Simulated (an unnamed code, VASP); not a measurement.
Co in VASP and in the unnamed code

The input INCAR:

```
SYSTEM = Co
PREC     = Accurate       ! precision mode
ENCUT    = 520            ! plane-wave cutoff, eV
EDIFF    = 1E-6           ! SCF threshold, eV
ISMEAR   = 0              ! smearing method
SIGMA    = 0.05           ! smearing width, eV
LREAL    = .FALSE.        ! projectors in reciprocal space
LASPH    = .TRUE.         ! aspherical terms in the spheres
NELM     = 150            ! most SCF steps
ALGO     = Normal         ! electronic algorithm
ISIF     = 2              ! what is computed and relaxed
LWAVE    = .FALSE.        ! write WAVECAR
LCHARG   = .FALSE.        ! write CHGCAR
ISPIN    = 2              ! spin polarisation
MAGMOM   = 1.5 1.5 -1.5 -1.5 ! initial moments
LORBIT   = 11             ! projections on sites
LMAXMIX  = 4              ! l up to which the mixer works
GGA      = PE             ! functional
NBANDS   = 30             ! bands
```

The input KPOINTS:

```
regular mesh
0
G
  16 16 4
  0 0 0
```

The input POSCAR:

```
Co
1.0
    2.4937131618      0.0000000000      0.0000000000
   -1.2468565809      2.1596189479      0.0000000000
    0.0000000000      0.0000000000      8.0601803516
Co
4
Direct
    0.3333333333      0.6666666667      0.1250000000
    0.6666666667      0.3333333333      0.3750000000
    0.3333333333      0.6666666667      0.6250000000
    0.6666666667      0.3333333333      0.8750000000
```

Input for the unnamed code:

```yaml
crystal:
  lattice:
    - [2.4937131618, 0.0, 0.0]
    - [-1.2468565809, 2.1596189479, 0.0]
    - [0.0, 0.0, 8.0601803516]
  atoms:
    - { symbol: Co, position: [0.3333333333, 0.6666666667, 0.125], spin: 1.5 }
    - { symbol: Co, position: [0.6666666667, 0.3333333333, 0.375], spin: 1.5 }
    - { symbol: Co, position: [0.3333333333, 0.6666666667, 0.625], spin: -1.5 }
    - { symbol: Co, position: [0.6666666667, 0.3333333333, 0.875], spin: -1.5 }
basis:
  ecutwfc: 420
  ecutrho_ratio: 4
kpoints:
  mp_grid: { grid: [16, 16, 4] }
hamiltonian:
  xc: pbe
scf:
  occupations: { method: gaussian, width: 0.05 }
  lower_state_search: "off"
output:
  forces: true
  stress: true
  eigenvalues: true
  populations: true
magnetization:
  spin_polarized: true
```

Alike in both runs: task single point; functional PBE; k mesh 16 × 16 × 4; occupations gaussian, width 0.05 eV; collinear spin.

```csv
,VASP,unnamed code
version,VASP 6.6.1,unnamed code
potentials or method,"VASP PAW PBE potentials, release 64 (Co)","scalar-relativistic, plane waves, PAW"
plane-wave cutoff (eV),520,420
valence electrons in the cell,36,68
```

|  | VASP | unnamed code | unnamed code less VASP |
| --- | --- | --- | --- |
| gap on the k mesh at the Fermi level (eV) | none | none | - |
| pressure (GPa) | -1.8 | -1.2 | +0.66 |
| traceless stress, the component that is largest in VASP (GPa) | -0.18 | -0.22 | -0.038 |
| rms of the force components (eV/Å) | 0.409 | 0.409 | +0.0001 |
| net moment per atom (μB) | 0.00 | 0.00 | 0.000 |
| size of the moment on the site where the two differ most (μB) | 1.48 | 1.51 | +0.033 |

Site moments also hang on the region over which each program counts them. Atom by atom the forces differ by 0.000 eV/Å (rms over components). A gap of «none» marks a metal or a gap that the smearing closes. VASP's potentials hold 36 valence electrons a cell and the unnamed code's 68, so a difference there can come from the potentials and not from the codes.

Cost of the runs:

|  | VASP | unnamed code |
| --- | --- | --- |
| wall time | not given | 11 s |
| run on | 1 core | 2 threads |
| processor | Intel Xeon 6975P-C (Granite Rapids) | AMD EPYC 7R43 (Zen 3) |
| launch command | `mpirun -np 1 vasp_std > vasp.out` | `dft run input.yaml --threads 2 --pin off --max-ram 5120MiB --backend cpu --events-out ev --progress --plain --runs-dir out` |

Each time is that of a single run on a host shared with other jobs, which can slow it. A run may also have computed things that aren't shown. The unnamed code was a development build.
